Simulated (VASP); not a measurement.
# Ca in VASP: single point with PBE

Aim: the single point of Ca with PBE.

Everything below comes from runs of VASP 6.6.1. Logs are shortened: lines on timing, memory, paths and dates and some standing lists are left out, and cuts for length are marked.

**1. The cell of the first run**

The cell holds a sublattice, 1 atom: a = 5.926 Å, b = 5.926 Å, c = 5.926 Å, α = 60.00°, β = 60.00°, γ = 60.00°.

**2. Single point, PBE**

Contents of INCAR:

```
SYSTEM = Ca
ALGO = Normal
EDIFF = 1E-6
ENCUT = 400
GGA = PE
GGA_COMPAT = .FALSE.
ISIF = 2
ISMEAR = 0
LASPH = .TRUE.
LCHARG = .FALSE.
LREAL = .FALSE.
LWAVE = .FALSE.
NBANDS = 11
NELM = 120
PREC = Accurate
SIGMA = 0.1
```

Contents of KPOINTS:

```
k-points
0
G
  6 6 6
  0 0 0
```

Contents of POSCAR:

```
Ca
1.0
    0.0000000000      4.1900565000      4.1900565000
    4.1900565000      0.0000000000      4.1900565000
    4.1900565000      4.1900565000      0.0000000000
Ca
1
Direct
    0.0000000000      0.0000000000      0.0000000000
```

Potentials or basis: VASP PAW PBE potentials, release 64 (Ca_sv).

Launch:

```console
> cat potpaw_PBE.64/Ca_sv/POTCAR > POTCAR
> mpirun -np 1 vasp_std > vasp.out
```

OUTCAR:

```text
SYSTEM = Ca
   EDIFF = 1E-6
   ENCUT = 400
   GGA = PE
   ISIF = 2
   ISMEAR = 0
   LASPH = .TRUE.
   LREAL = .FALSE.
   NELM = 120
   PREC = Accurate

 ion  position               nearest neighbor table
   1  0.000  0.000  0.000-

  LATTYP: Found a face centered cubic cell.
 ALAT       =     8.3801130000

  Lattice vectors:

 A1 = (   0.0000000000,   4.1900565000,   4.1900565000)
 A2 = (   4.1900565000,   0.0000000000,   4.1900565000)
 A3 = (   4.1900565000,   4.1900565000,   0.0000000000)

Analysis of symmetry for initial positions (statically):
=====================================================================
 Subroutine PRICEL returns:
 Original cell was already a primitive cell.

 Routine SETGRP: Setting up the symmetry group for a
 face centered cubic supercell.

 Subroutine GETGRP returns: Found 48 space group operations
 (whereof 48 operations were pure point group operations)
 out of a pool of 48 trial point group operations.

The static configuration has the point symmetry O_h .

Analysis of symmetry for dynamics (positions and initial velocities):
=====================================================================
 Subroutine PRICEL returns:
 Original cell was already a primitive cell.

 Routine SETGRP: Setting up the symmetry group for a
 face centered cubic supercell.

 Subroutine GETGRP returns: Found 48 space group operations
 (whereof 48 operations were pure point group operations)
 out of a pool of 48 trial point group operations.

The dynamic configuration has the point symmetry O_h .

 Subroutine INISYM returns: Found 48 space group operations
 (whereof 48 operations are pure point group operations),
 and found     1 'primitive' translations

----------------------------------------------------------------------------------------

                                     Primitive cell

  volume of cell :     147.1261

  direct lattice vectors                    reciprocal lattice vectors
     0.000000000  4.190056500  4.190056500    -0.119330133  0.119330133  0.119330133
     4.190056500  0.000000000  4.190056500     0.119330133 -0.119330133  0.119330133
     4.190056500  4.190056500  0.000000000     0.119330133  0.119330133 -0.119330133

  length of vectors
     5.925634729  5.925634729  5.925634729     0.206685853  0.206685853  0.206685853

  position of ions in fractional coordinates (direct lattice)
     0.000000000  0.000000000  0.000000000

  ion indices of the primitive-cell ions
   primitive index   ion index
                 1           1

----------------------------------------------------------------------------------------

 KPOINTS: k-points

Automatic generation of k-mesh.
 Grid dimensions read from file:
 generate k-points for:    6    6    6

 Generating k-lattice:

  Cartesian coordinates                     Fractional coordinates (reciprocal lattice)
    -0.019888356  0.019888356  0.019888356     0.166666667  0.000000000  0.000000000
     0.019888356 -0.019888356  0.019888356     0.000000000  0.166666667  0.000000000
     0.019888356  0.019888356 -0.019888356     0.000000000  0.000000000  0.166666667

  Length of vectors
     0.034447642  0.034447642  0.034447642

  Shift w.r.t. Gamma in fractional coordinates (k-lattice)
     0.000000000  0.000000000  0.000000000

 Subroutine IBZKPT returns following result:
 ===========================================

 Found     16 irreducible k-points:

 Following reciprocal coordinates:
            Coordinates               Weight
  0.000000  0.000000  0.000000      1.000000
  0.166667  0.000000  0.000000      8.000000
  0.333333  0.000000  0.000000      8.000000
  0.500000  0.000000  0.000000      4.000000
  0.166667  0.166667  0.000000      6.000000
  0.333333  0.166667  0.000000     24.000000
[... 8 lines left out ...]
 -0.333333  0.333333  0.166667     24.000000
 -0.333333  0.500000  0.166667     12.000000
   k-points           NKPTS =     16   k-points in BZ     NKDIM =     16   number of bands    NBANDS=     11
   number of dos      NEDOS =    301   number of ions     NIONS =      1
   total plane-waves  NPLWV =  64000
   dimension x,y,z NGX =    40 NGY =   40 NGZ =   40
   dimension x,y,z NGXF=    80 NGYF=   80 NGZF=   80
   ions per type =               1
   NGX,Y,Z   is equivalent  to a cutoff of  11.22, 11.22, 11.22 a.u.
   NGXF,Y,Z  is equivalent  to a cutoff of  22.44, 22.44, 22.44 a.u.
 SYSTEM =  Ca
   PREC   = accura    normal or accurate (medium, high low for compatibility)
   ISTART =      0    job   : 0-new  1-cont  2-samecut
   ICHARG =      2    charge: 1-file 2-atom 10-const
   ISPIN  =      1    spin polarized calculation?
   LNONCOLLINEAR =      F non collinear calculations
   LSORBIT =      F    spin-orbit coupling
   LASPH  =      T    aspherical Exc in radial PAW
   ENCUT  =  400.0 eV  29.40 Ry    5.42 a.u.   9.66  9.66  9.66*2*pi/ulx,y,z
   NELM   =    120;   NELMIN=  2; NELMDL= -5     # of ELM steps
   EDIFF  = 0.1E-05   stopping-criterion for ELM
   LREAL  =      F    real-space projection
   EDIFFG = 0.1E-04   stopping-criterion for IOM
   NSW    =      0    number of steps for IOM
   IBRION =     -1    ionic relax: 0-MD 1-quasi-New 2-CG
   NFREE  =      0    steps in history (QN), initial steepest desc. (CG)
   ISIF   =      2    stress and relaxation
   ISYM   =      2    0-nonsym 1-usesym 2-fastsym
   POTIM  = 0.5000    time-step for ionic-motion
   TEBEG  =    0.0;   TEEND  =   0.0 temperature during run
   PSTRESS=    0.0 pullay stress
   NELECT =      10.0000    total number of electrons
   NUPDOWN=      -1.0000    fix difference up-down
   EMIN   =  10.00;   EMAX   =-10.00  energy-range for DOS
   EFERMI =   0.00;   METHOD = LEGACY
   ISMEAR =     0;   SIGMA  =   0.10  broadening in eV -4-tet -1-fermi 0-gaus
   EFERMI_NEDOS =   21; number of points for ismear=-14 and -15
   IALGO  =     38    algorithm
   IMIX   =      4    mixing-type and parameters
     AMIX     =   0.40;   BMIX     =  1.00
     AMIX_MAG =   1.60;   BMIX_MAG =  1.00
  volume/ion in A,a.u.               =     147.13       992.86
  Fermi-wavevector in a.u.,A,eV,Ry     =   0.668105  1.262536  6.073161  0.446365
  Thomas-Fermi vector in A             =   1.742916
   LORBIT       =      0    0 simple, 1 ext, 2 COOP (PROOUT), +10 PAW based schemes
   GGA     = PE    functional components
   LHFCALC =     F    Hartree Fock is set to
   AEXX    =    0.0000 exact exchange contribution
   IVDW    =     0    specifies the selected vdW correction
   LEPSILON=     F    determine dielectric tensor
   LRPA    =     F    only Hartree local field effects (RPA)
 non-spin polarized calculation
 Gauss-broadening in eV      SIGMA  =   0.10
  energy-cutoff  :      400.00
  volume of cell :      147.13
 maximum number of plane-waves:      2698
 NGX is ok and might be reduce to    40
   NGX = 19   NGY = 19   NGZ = 19

 number of electron      10.0000004 magnetization

 Free energy of the ion-electron system (eV)
  ---------------------------------------------------
  ext. energy  EPLUGINS =         0.00000000
  ---------------------------------------------------
  free energy    TOTEN  =        -0.37607973 eV

  energy without entropy =       -0.37580032  energy(sigma->0) =       -0.37594002

 E-fermi :  -1.1465     XC(G=0):  -4.5889

 val. band max:       -1.3208473478   @ k =  -0.3333   0.5000   0.1667
 cond. band min:      -1.0018791165   @ k =   0.5000   0.0000   0.0000
 fundamental gap:      0.3189682313
 Fermi energy:        -1.1464559176

 k-point     1 :       0.0000    0.0000    0.0000
  band No.  band energies     occupation
      1     -45.3242      2.00000
      2     -26.2408      2.00000
      3     -26.2408      2.00000
      4     -26.2408      2.00000
      5      -3.1588      2.00000
      6      -0.2045      0.00000
      7      -0.2045      0.00000
      8      -0.2045      0.00000
      9      -0.0213      0.00000
     10      -0.0213      0.00000
     11       2.7989      0.00000

 k-point     2 :       0.1667    0.0000    0.0000
  band No.  band energies     occupation
      1     -45.3242      2.00000
      2     -26.2409      2.00000
      3     -26.2408      2.00000
      4     -26.2408      2.00000
      5      -2.9822      2.00000
      6      -0.2767      0.00000
      7      -0.1770      0.00000
      8      -0.1770      0.00000
      9      -0.0284      0.00000
     10      -0.0284      0.00000
     11       1.6988      0.00000

 k-point     3 :       0.3333    0.0000    0.0000
  band No.  band energies     occupation
      1     -45.3241      2.00000
      2     -26.2411      2.00000
      3     -26.2409      2.00000
      4     -26.2409      2.00000
      5      -2.4827      2.00000
      6      -0.5353      0.00000
      7      -0.1885      0.00000
      8      -0.1885      0.00000
      9       0.0409      0.00000
     10       0.0409      0.00000
     11       0.4023      0.00000

 k-point     4 :       0.5000    0.0000    0.0000
  band No.  band energies     occupation
      1     -45.3242      2.00000
      2     -26.2413      2.00000
      3     -26.2409      2.00000
      4     -26.2409      2.00000
      5      -1.9937      2.00000
      6      -1.0019      0.04089
      7      -0.2125      0.00000
      8      -0.2125      0.00000
      9      -0.0018      0.00000
     10       0.1045      0.00000
     11       0.1045      0.00000
[... 127 lines left out ...]
 k-point    14 :       0.5000    0.3333    0.1667
  band No.  band energies     occupation
      1     -45.3241      2.00000
      2     -26.2411      2.00000
      3     -26.2410      2.00000
      4     -26.2409      2.00000
      5      -2.0419      2.00000
      6      -0.4995      0.00000
      7      -0.3684      0.00000
      8      -0.0821      0.00000
      9       0.0141      0.00000
     10       0.0294      0.00000
     11       0.3468      0.00000

 k-point    15 :      -0.3333    0.3333    0.1667
  band No.  band energies     occupation
      1     -45.3241      2.00000
      2     -26.2412      2.00000
      3     -26.2411      2.00000
      4     -26.2410      2.00000
      5      -1.5501      2.00000
      6      -0.7918      0.00000
      7      -0.4091      0.00000
      8      -0.3207      0.00000
      9      -0.0406      0.00000
     10       0.1057      0.00000
     11       0.3186      0.00000

 k-point    16 :      -0.3333    0.5000    0.1667
  band No.  band energies     occupation
      1     -45.3241      2.00000
      2     -26.2412      2.00000
      3     -26.2411      2.00000
      4     -26.2410      2.00000
      5      -1.3208      1.98635
      6      -0.6482      0.00000
      7      -0.5652      0.00000
      8      -0.4691      0.00000
      9       0.0458      0.00000
     10       0.1363      0.00000
     11       0.2959      0.00000

------------------------ aborting loop because EDIFF is reached ----------------------------------------

  FORCE on cell =-STRESS in cart. coord.  units (eV):
  Direction    XX          YY          ZZ          XY          YZ          ZX
  --------------------------------------------------------------------------------------
  -------------------------------------------------------------------------------------
  Total       -0.9661317     -0.9661317     -0.9661317     -0.0000000      0.0000000     -0.0000000
  in kB      -10.5210068    -10.5210068    -10.5210068     -0.0000000      0.0000000     -0.0000000
  external PRESSURE =     -10.5210068 kB  Pullay stress =       0.0000000 kB

 VOLUME and BASIS-vectors are now :
 -----------------------------------------------------------------------------
  energy-cutoff  :      400.00
  volume of cell :      147.13
      direct lattice vectors                 reciprocal lattice vectors
     0.000000000  4.190056500  4.190056500    -0.119330133  0.119330133  0.119330133
     4.190056500  0.000000000  4.190056500     0.119330133 -0.119330133  0.119330133
     4.190056500  4.190056500  0.000000000     0.119330133  0.119330133 -0.119330133

 POSITION                                       TOTAL-FORCE (eV/Angst)
 -----------------------------------------------------------------------------------
      0.00000      0.00000      0.00000         0.000000      0.000000      0.000000
 -----------------------------------------------------------------------------------
    total drift:                               -0.000000     -0.000000     -0.000000

  FREE ENERGIE OF THE ION-ELECTRON SYSTEM (eV)
  ---------------------------------------------------
  free  energy   TOTEN  =        -0.3760797287 eV

  energy  without entropy=       -0.3758003164  energy(sigma->0) =       -0.37594002
```

It took 24 s on 1 thread of Intel Xeon 8259CL, shared host; peak memory 0.23 GiB.

What came out:

- Free energy: -0.3761 eV
- Pressure: -1.1 GPa
- Band gap on the k mesh: 0.32 eV, indirect (least direct gap 0.67 eV)
